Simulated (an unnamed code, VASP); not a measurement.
## One calculation of TaN, two programs

INCAR

```
PREC = Accurate
ENCUT = 700
EDIFF = 1E-6
ISMEAR = 0
SIGMA = 0.15
LREAL = F
LASPH = T
NELM = 120
ALGO = Normal
ISIF = 2
LWAVE = F
LCHARG = F
GGA = PS
NBANDS = 16
GGA_COMPAT = F
```

Contents of KPOINTS:

```
Automatic mesh
0
Gamma
  20 20 20
```

File POSCAR:

```
TaN
1.0
   -0.2531656777      2.0289768493      2.0289768493
    2.0289768493     -0.2531656777      2.0289768493
    2.0289768493      2.0289768493     -0.2531656777
Ta N
1 1
Direct
    0.5000000000      0.5000000000      0.5000000000
    0.0000000000      0.0000000000      0.0000000000
```

Input for the unnamed code:

```yaml
crystal:
  lattice:
    - [-0.2531656777, 2.0289768493, 2.0289768493]
    - [2.0289768493, -0.2531656777, 2.0289768493]
    - [2.0289768493, 2.0289768493, -0.2531656777]
  atoms:
    - { symbol: Ta, position: [0.5, 0.5, 0.5] }
    - { symbol: "N", position: [0.0, 0.0, 0.0] }
basis:
  ecutwfc: 520.0
kpoints:
  mp_grid: { grid: [20, 20, 20] }
hamiltonian:
  xc: pbesol
  pseudopotentials: { kind: paw, paw: { folder: soft_1 } }
scf:
  occupations: { method: gaussian, width: 0.15 }
output:
  forces: true
  stress: true
  eigenvalues: true
```

Alike in both runs: task single point; functional PBEsol; k mesh 20 × 20 × 20; occupations gaussian, width 0.15 eV; no spin polarisation.

```csv
,VASP,unnamed code
version,VASP 6.6.1,unnamed code
potentials or method,"VASP PAW PBE potentials, release 64 (Ta_sv_GW, N)","scalar-relativistic, plane waves, PAW"
plane-wave cutoff (eV),700,520
valence electrons in the cell,18,18
```

|  | VASP | unnamed code | unnamed code less VASP |
| --- | --- | --- | --- |
| gap on the k mesh at the Fermi level (eV) | none | none | - |
| pressure (GPa) | 22.9 | 22.4 | -0.44 |
| traceless stress, the component that is largest in VASP (GPa) | 11.58 | 11.67 | +0.098 |

VASP's potentials were made for PBE, not for PBEsol, and the unnamed code warns of the same on its side. A gap of «none» marks a metal or a gap that the smearing closes.

Spin-orbit coupling is off throughout.

How long it took:

|  | unnamed code | VASP |
| --- | --- | --- |
| wall time | 4.9 s | not given |
| run on | 1 thread | 1 core |
| processor | AMD EPYC 9R45 (Zen 5) | Intel Xeon Platinum 8488C (Sapphire Rapids) |
| launch command | `dft run input.yaml --threads 1 --pin off --max-ram 2048MiB --backend cpu --events-out ev --progress --plain --runs-dir out` | `mpirun -np 1 vasp_std > vasp.out` |

Each time is that of a single run on a shared host, so it is rough. A time includes anything else that the run computed. The unnamed code was a development build.
